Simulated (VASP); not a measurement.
# Li3Ta2O (R-3m) in VASP: a series of runs, part 3 of 3

VASP 6.6.1. The steps go on from the part before.

## (7) Single point, PBE

This run uses another cell than the first one, of 12.77 Å³/atom.

INCAR

```
PREC = Accurate ; ENCUT = 520
EDIFF = 1E-7 ; ISMEAR = 0
SIGMA = 0.1 ; LREAL = F
LASPH = T ; NELM = 80
ALGO = Normal ; ISIF = 2
LWAVE = F ; LCHARG = F
GGA = PE ; NBANDS = 28
```

KPOINTS

```
regular mesh
0
Gamma
  12 12 12
```

POSCAR

```
Li3Ta2O
1.0
    2.4557109825      1.4178053968      3.6673312328
   -2.4557109825      1.4178053968      3.6673312328
    0.0000000000     -2.8356107937      3.6673312328
Li Ta O
3 2 1
Direct
    0.5000000000      0.5000000000      0.0000000000
    0.0000000000      0.5000000000      0.5000000000
    0.5000000000      0.0000000000      0.5000000000
    0.1200474863      0.1200474863      0.1200474863
    0.8799525137      0.8799525137      0.8799525137
    0.5000000000      0.5000000000      0.5000000000
```

Potentials or basis: VASP PAW PBE potentials, release 64 (Li_sv, Ta_pv, O).

Launch:

```bash
cat potpaw_PBE.64/Li_sv/POTCAR potpaw_PBE.64/Ta_pv/POTCAR potpaw_PBE.64/O/POTCAR > POTCAR
mpirun -np 1 vasp_std > vasp.out
```

OUTCAR:

```text
PREC = Accurate
   ENCUT = 520
   EDIFF = 1E-7
   ISMEAR = 0
   LREAL = F
   LASPH = T
   NELM = 80
   ISIF = 2
   GGA = PE

 ion  position               nearest neighbor table
   1  0.500  0.500  0.000-   2 2.46   3 2.46   3 2.46   2 2.46   4 2.74   5 2.74   4 2.79   5 2.79
                             4 2.79   5 2.79
   2  0.000  0.500  0.500-   3 2.46   3 2.46   1 2.46   1 2.46   4 2.74   5 2.74   4 2.79   5 2.79
                             4 2.79   5 2.79
   3  0.500  0.000  0.500-   2 2.46   2 2.46   1 2.46   1 2.46   4 2.74   5 2.74   4 2.79   5 2.79
                             4 2.79   5 2.79
   4  0.120  0.120  0.120-   5 2.64   1 2.74   3 2.74   2 2.74   1 2.79   1 2.79   2 2.79   3 2.79
                             2 2.79   3 2.79   5 3.02   5 3.02   5 3.02
   5  0.880  0.880  0.880-   4 2.64   1 2.74   3 2.74   2 2.74   1 2.79   1 2.79   3 2.79   2 2.79
                             2 2.79   3 2.79   4 3.02   4 3.02   4 3.02
   6  0.500  0.500  0.500-

  LATTYP: Found a trigonal (rhomboedric) cell.
 ALAT       =     4.6357315435
 COS(alpha) =     0.4387608673

  Lattice vectors:

 A1 = (   2.4557109825,   1.4178053968,   3.6673312328)
 A2 = (  -2.4557109825,   1.4178053968,   3.6673312328)
 A3 = (   0.0000000000,  -2.8356107937,   3.6673312328)

Analysis of symmetry for initial positions (statically):
=====================================================================
 Subroutine PRICEL returns:
 Original cell was already a primitive cell.

 Routine SETGRP: Setting up the symmetry group for a
 trigonal (rhombohedral) supercell.

 Subroutine GETGRP returns: Found 12 space group operations
 (whereof 12 operations were pure point group operations)
 out of a pool of 12 trial point group operations.

The static configuration has the point symmetry D_3d.

Analysis of symmetry for dynamics (positions and initial velocities):
=====================================================================
 Subroutine PRICEL returns:
 Original cell was already a primitive cell.

[... 137 lines left out ...]
  Fermi-wavevector in a.u.,A,eV,Ry     =   1.284430  2.427220 22.446341  1.649759
  Thomas-Fermi vector in A             =   2.416624
   LORBIT       =      0    0 simple, 1 ext, 2 COOP (PROOUT), +10 PAW based schemes
   GGA     = PE    functional components
   LHFCALC =     F    Hartree Fock is set to
   AEXX    =    0.0000 exact exchange contribution
   IVDW    =     0    specifies the selected vdW correction
   LEPSILON=     F    determine dielectric tensor
   LRPA    =     F    only Hartree local field effects (RPA)
 non-spin polarized calculation
 Gauss-broadening in eV      SIGMA  =   0.10
  energy-cutoff  :      520.00
  volume of cell :       76.61
 maximum number of plane-waves:      2095
   NGX = 17   NGY = 17   NGZ = 17

 number of electron      36.9999990 magnetization

 Free energy of the ion-electron system (eV)
  ---------------------------------------------------
  ext. energy  EPLUGINS =         0.00000000
  ---------------------------------------------------
  free energy    TOTEN  =       -33.32750879 eV

  energy without entropy =      -33.30942806  energy(sigma->0) =      -33.31846843

 E-fermi :   4.0752     XC(G=0): -10.8851

 val. band max:        4.0737532292   @ k =   0.4167   0.4167   0.1667
 cond. band min:       4.0771858521   @ k =   0.0833  -0.0000   0.0000
 fundamental gap:      0.0034326229
 Fermi energy:         4.0752038361

 k-point     1 :       0.0000    0.0000    0.0000
  band No.  band energies     occupation
      1     -40.9798      2.00000
      2     -40.8839      2.00000
      3     -40.8839      2.00000
      4     -30.2975      2.00000
      5     -30.0139      2.00000
      6     -30.0139      2.00000
[... 733 lines left out ...]
     27      10.4996      0.00000
     28      11.7111      0.00000

 [... further k-points ...]

------------------------ aborting loop because EDIFF is reached ----------------------------------------

  FORCE on cell =-STRESS in cart. coord.  units (eV):
  Direction    XX          YY          ZZ          XY          YZ          ZX
  --------------------------------------------------------------------------------------
  -------------------------------------------------------------------------------------
  Total       -0.0091615     -0.0091615     -0.0618092      0.0000000      0.0000000     -0.0000000
  in kB       -0.1915943     -0.1915943     -1.2926130      0.0000000      0.0000000     -0.0000000
  external PRESSURE =      -0.5586006 kB  Pullay stress =       0.0000000 kB

 VOLUME and BASIS-vectors are now :
 -----------------------------------------------------------------------------
  energy-cutoff  :      520.00
  volume of cell :       76.61
      direct lattice vectors                 reciprocal lattice vectors
     2.455710982  1.417805397  3.667331233     0.203607022  0.117552569  0.090892617
    -2.455710982  1.417805397  3.667331233    -0.203607022  0.117552569  0.090892617
     0.000000000 -2.835610794  3.667331233     0.000000000 -0.235105138  0.090892617

 POSITION                                       TOTAL-FORCE (eV/Angst)
 -----------------------------------------------------------------------------------
      0.00000      1.41781      3.66733        -0.000000     -0.000000     -0.000000
     -1.22786     -0.70890      3.66733         0.000000      0.000000     -0.000000
      1.22786     -0.70890      3.66733        -0.000000      0.000000     -0.000000
      0.00000     -0.00000      1.32076         0.000000     -0.000000      0.022246
      0.00000     -0.00000      9.68123         0.000000      0.000000     -0.022246
      0.00000     -0.00000      5.50100        -0.000000     -0.000000      0.000000
 -----------------------------------------------------------------------------------
    total drift:                                0.000000     -0.000000      0.000000

  FREE ENERGIE OF THE ION-ELECTRON SYSTEM (eV)
  ---------------------------------------------------
  free  energy   TOTEN  =       -33.3275087891 eV

  energy  without entropy=      -33.3094280633  energy(sigma->0) =      -33.31846843
```

stdout:

```text
POSCAR found type information on POSCAR LiTaO
 POSCAR found :  3 types and       6 ions
 scaLAPACK will be used
 LDA part: xc-table for (Slater+PW92), standard interpolation
 POSCAR, INCAR and KPOINTS ok, starting setup
 FFT: planning ... GRIDC
 FFT: planning ... GRID_SOFT
 FFT: planning ... GRID
 WAVECAR not read
 entering main loop
```

Wall time 2.5 min (1 thread of Intel Xeon 6975P-C (Granite Rapids), shared host); peak memory 0.46 GiB.

What came out:

```
Free energy            : -33.3275 eV
Largest force          : 0.022 eV/Å
Band gap on the k mesh : zero (an odd number of electrons rules out a gap without spin polarisation)
```

Forces on the atoms (eV/Å):
```
Li   0.000  0.000  0.000
Li   0.000  0.000  0.000
Li   0.000  0.000  0.000
Ta   0.000  0.000  0.022
Ta   0.000  0.000 -0.022
O    0.000  0.000  0.000
```

Caveat: the cutoff is under 1.25 times the usual one of these potentials, so pressure, stress and relaxed cells hold a basis-set (Pulay) error; spin-orbit coupling is left out, which moves the levels of the heavy elements.

## (8) Overview

| task | spin | cell | k mesh | cutoff (eV) | gap on the mesh (eV) | moment (μB) | largest force (eV/Å) |
| --- | --- | --- | --- | --- | --- | --- | --- |
| single point | off | a = 4.443 Å, angles 70.0°, 6 atoms, atomic positions A | 6 × 6 × 6 | 520 | none | - | 8.93 |
| single point | off | a = 4.630 Å, angles 64.3°, 6 atoms, atomic positions B | 6 × 6 × 6 | 520 | none | - | - |
| relaxation of cell and atoms | off | relaxed from a = 4.443 Å, angles 70.0°, 6 atoms, atomic positions A | 6 × 6 × 6 | 600 | none | - | 0.01 |
| single point | collinear | a = 4.443 Å, angles 70.0°, 6 atoms, atomic positions A | 6 × 6 × 6 | 520 | none | 0.01 | 8.93 |
| single point | collinear | a = 4.630 Å, angles 64.3°, 6 atoms, atomic positions B | 6 × 6 × 6 | 520 | none | 0.00 | - |
| single point | off | a = 4.636 Å, angles 64.0°, 6 atoms, atomic positions C | 12 × 12 × 12 | 520 | none | - | 0.02 |

Alike in all rows: level PBE; potentials or basis VASP PAW PBE potentials, release 64 (Li_sv, Ta_pv, O); smearing gaussian 0.1 eV.

Caveats: the cutoff is under 1.25 times the usual one of these potentials, so pressure, stress and relaxed cells hold a basis-set (Pulay) error; spin-orbit coupling is left out, which moves the levels of the heavy elements; forces of over 1 eV/Å act on the atoms, so gaps and moduli don't describe the material at rest (at least some runs).

Total energies depend on the potentials used, so only differences within one code and one set of settings carry meaning.

The gap in the log of VASP goes by the Fermi energy; the results here count the filled bands.